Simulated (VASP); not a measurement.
Set up this calculation in VASP 6.6.1, as the native input.

```yaml
Task: single point
Functional: PBE
Potentials_or_basis: VASP PAW PBE potentials, release 64 (Ac, As)
Cutoff: 500 eV
k_mesh: 8 × 8 × 8
Occupations: gaussian, width 0.05 eV
Spin: no spin polarisation
Dipole_correction: no
Further_INCAR_settings: ALGO = Normal; EDIFF = 1e-06; NBANDS = 15
```

The structure of AcAs lies in POSCAR:

```
AcAs
1.0
    0.0000000000      3.5689457026      3.5689457026
    3.5689457026      0.0000000000      3.5689457026
    3.5689457026      3.5689457026      0.0000000000
Ac As
1 1
Direct
    0.0000000000      0.0000000000      0.0000000000
    0.2500000000      0.2500000000      0.2500000000
```

These files were run (other wordings do the same):

INCAR

```
ALGO = Normal ; EDIFF = 1E-6
ENCUT = 500 ; GGA = PE
GGA_COMPAT = False ; ISIF = 2
ISMEAR = 0 ; LASPH = True
LCHARG = False ; LMAXMIX = 6
LREAL = False ; LWAVE = False
NBANDS = 15 ; NELM = 200
PREC = Accurate ; SIGMA = 0.05
```

KPOINTS

```
k-points
0
Gamma
  8 8 8
```

Potentials or basis: VASP PAW PBE potentials, release 64 (Ac, As).

Command:

```console
$ cat potpaw_PBE.64/Ac/POTCAR potpaw_PBE.64/As/POTCAR > POTCAR
$ mpirun -np 1 vasp_std > vasp.out
```

It gave:

```json
{"Pressure": "-1.3 GPa", "Band gap on the k mesh": "1.07 eV (least direct gap 1.49 eV)"}
```

Caveat: spin-orbit coupling is left out, which moves the levels of the heavy elements.

It took 110 s on 1 thread of Intel Xeon 8259CL, with other jobs on the host, peak memory 0.27 GiB.
